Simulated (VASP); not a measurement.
SiPtPb3, 5 atoms in the cell. The structure is cubic, space group Pm-3m (No. 221). Conventional cell: a = 5.388 Å, b = 5.388 Å, c = 5.388 Å, α = 90.00°, β = 90.00°, γ = 90.00°. Within 5.0 Å of Si (site symmetry m-3m) lie 12 Pb at 3.81 Å and 8 Pt at 4.67 Å. Pt (site symmetry m-3m) has 6 Pb at 2.69 Å within 3.6 Å. Within 3.6 Å of Pb (site symmetry 4/mmm) lie 2 Pt at 2.69 Å. 

* Program: VASP 6.6.1
* Task: single point
* Functional: PBE
* Potentials or basis: VASP PAW PBE potentials, release 64 (Si, Pt, Pb_d)
* Cutoff: 500 eV
* k mesh: 8 × 8 × 8
* Occupations: gaussian, width 0.1 eV
* Spin: no spin polarisation
* Dipole correction: no
* Further INCAR settings: ALGO = Normal; EDIFF = 1e-06; NBANDS = 36

Potentials or basis: VASP PAW PBE potentials, release 64 (Si, Pt, Pb_d).

Run with:

```bash
$ cat potpaw_PBE.64/Si/POTCAR potpaw_PBE.64/Pt/POTCAR potpaw_PBE.64/Pb_d/POTCAR > POTCAR
$ mpirun -np 1 vasp_std > vasp.out
```

Hardware: 1 thread of Intel(R) Xeon(R) 6975P-C (Granite Rapids), with other jobs on the host.

Question: How long does it take, and how much memory?

Answer: It took 81 s on 1 thread of Intel(R) Xeon(R) 6975P-C (Granite Rapids), with other jobs on the host, peak memory 0.34 GiB. Counts: scf iterations 13, k points 35.
